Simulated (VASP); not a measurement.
BiB2As, 4 atoms in the cell. Symmetry: P-4m2, No. 115, tetragonal system. Conventional cell: a = 3.540 Å, b = 3.540 Å, c = 5.006 Å, α = 90.00°, β = 90.00°, γ = 90.00°. Within 2.9 Å of As (site symmetry -4m2) lie 4 B at 2.17 Å. B (site symmetry 2mm) has 2 As at 2.17 Å and 2 Bi at 2.17 Å within 2.9 Å. Bi (site symmetry -4m2) has 4 B at 2.17 Å within 2.9 Å. 

| Property | Result |
| --- | --- |
| Program | VASP 6.6.1 |
| Task | relaxation of cell and atoms |
| Functional | PBE |
| Potentials or basis | VASP PAW PBE potentials, release 64 (As, B, Bi_d) |
| Cutoff | 600 eV |
| k mesh | 6 × 6 × 6 |
| Occupations | fermi-dirac, width 0.02 eV |
| Spin | no spin polarisation |
| Dipole correction | no |
| Further INCAR settings | ALGO = Normal; EDIFF = 1e-06; IBRION = 2; EDIFFG = -0.005; NSW = 80; ISIF = 3 |

Potentials or basis: VASP PAW PBE potentials, release 64 (As, B, Bi_d).

Run with:

```console
$ cat potpaw_PBE.64/As/POTCAR potpaw_PBE.64/B/POTCAR potpaw_PBE.64/Bi_d/POTCAR > POTCAR
$ mpirun -np 1 vasp_std > vasp.out
```

Hardware: 1 thread of Intel(R) Xeon(R) 6975P-C (Granite Rapids) (shared host).

Problem. Estimate the wall time of this run.

Solution. It took 2 min on 1 thread of Intel(R) Xeon(R) 6975P-C (Granite Rapids), on a shared host, peak memory 0.22 GiB. Counts: scf iterations 79, k points 40, ion steps 11.
